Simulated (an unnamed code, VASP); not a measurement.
**Two plane-wave programs on Na**

INCAR

```
SYSTEM = Na
PREC = Accurate
ENCUT = 520
EDIFF = 1E-7
ISMEAR = 0
SIGMA = 0.15
LREAL = .FALSE.
LASPH = .TRUE.
NELM = 80
ALGO = Normal
ISIF = 2
LWAVE = .FALSE.
LCHARG = .TRUE.
GGA = PS
LELF = .TRUE.
LVHAR = .TRUE.
NBANDS = 14
```

KPOINTS

```
Automatic mesh
0
G
  12 12 8
  0 0 0
```

File POSCAR:

```
Na
1.0
    3.8235060126      0.0000000000      0.0000000000
   -1.9117530063      3.3112533384      0.0000000000
    0.0000000000      0.0000000000      6.1540000000
Na
2
Direct
    0.3333333333      0.6666666667      0.2500000000
    0.6666666667      0.3333333333      0.7500000000
```

Input for the unnamed code:

```yaml
crystal:
  lattice:
    - [3.8235060126, 0.0, 0.0]
    - [-1.9117530063, 3.3112533384, 0.0]
    - [0.0, 0.0, 6.154]
  atoms:
    - { symbol: Na, position: [0.3333333333, 0.6666666667, 0.25] }
    - { symbol: Na, position: [0.6666666667, 0.3333333333, 0.75] }
basis:
  ecutwfc: 420
kpoints:
  mp_grid: { grid: [12, 12, 8] }
hamiltonian:
  xc: pbesol
scf:
  occupations: { method: gaussian, width: 0.15 }
output:
  forces: true
  stress: true
  eigenvalues: true
```

Change from the starting cell: strain +0.015 along x and y, +0.000 along z, atoms carried along.

Alike in both runs: task single point; functional PBEsol; k mesh 12 × 12 × 8; occupations gaussian, width 0.15 eV; no spin polarisation.

|  | VASP | unnamed code |
| --- | --- | --- |
| version | VASP 6.6.1 | unnamed code |
| potentials or method | VASP PAW PBE potentials, release 64 (Na_pv) | scalar-relativistic, plane waves, PAW |
| plane-wave cutoff (eV) | 520 | 420 |
| valence electrons in the cell | 14 | 18 |

|  | VASP | unnamed code | unnamed code less VASP |
| --- | --- | --- | --- |
| gap on the k mesh at the Fermi level (eV) | none | none | - |
| pressure (GPa) | -0.5 | -0.5 | +0.01 |

VASP's potentials were made for PBE, not for PBEsol. A gap of «none» marks a metal or a gap that the smearing closes. VASP's potentials hold 14 valence electrons a cell and the unnamed code's 18, so a difference there can come from the potentials and not from the codes.

How long it took:

- unnamed code: 8.2 s of wall time on 1 thread of an Arm Neoverse N1, started by `dft run input.yaml --threads 1 --pin off --max-ram 2560MiB --backend cpu --events-out ev --progress --plain --runs-dir out`.

Each time is that of a single run on a shared host, so it is rough. A time includes anything else that the run computed. The unnamed code was a development build. These times show the scale of the cost.
